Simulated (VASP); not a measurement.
Here is a VASP 6.6.1 calculation.

Contents of INCAR:

```
SYSTEM = CaPd
PREC     = Accurate       ! precision mode
ENCUT    = 500            ! plane-wave cutoff, eV
EDIFF    = 1E-6           ! SCF threshold, eV
ISMEAR   = -1             ! smearing method
SIGMA    = 0.1            ! smearing width, eV
LREAL    = .FALSE.        ! projectors in reciprocal space
LASPH    = .TRUE.         ! aspherical terms in the spheres
NELM     = 200            ! most SCF steps
ALGO     = Normal         ! electronic algorithm
ISIF     = 2              ! what is computed and relaxed
LWAVE    = .FALSE.        ! write WAVECAR
LCHARG   = .FALSE.        ! write CHGCAR
ISPIN    = 2              ! spin polarisation
MAGMOM   = 0 0            ! initial moments
LORBIT   = 11             ! projections on sites
NUPDOWN  = 0.0            ! fixed moment
LMAXMIX  = 4              ! l up to which the mixer works
GGA      = CA             ! functional
NBANDS   = 21             ! bands
GGA_COMPAT= .FALSE.
```

KPOINTS

```
regular mesh
0
G
  9 9 9
  0 0 0
```

The input POSCAR:

```
CaPd
1.0
    3.5056854800      0.0000000000      0.0000000000
    0.0000000000      3.5056854800      0.0000000000
    0.0000000000      0.0000000000      3.5056854800
Ca Pd
1 1
Direct
    0.0000000000      0.0000000000      0.0000000000
    0.5000000000      0.5000000000      0.5000000000
```

Potentials or basis: VASP PAW LDA potentials, release 64 (Ca_sv, Pd).

Command:

```bash
$ cat potpaw_LDA.64/Ca_sv/POTCAR potpaw_LDA.64/Pd/POTCAR > POTCAR
$ mpirun -np 1 vasp_std > vasp.out
```

Problem. What does it give for the pressure?

Solution. -4.8 GPa.

Caveat: the cell stands under tension; the total moment is fixed, so each spin has its own Fermi level.

The LDA single point behind this (2 atoms in its input) took 52 s of wall time on one MPI rank of Intel Xeon 8481C. The host was shared, so the time is rough.
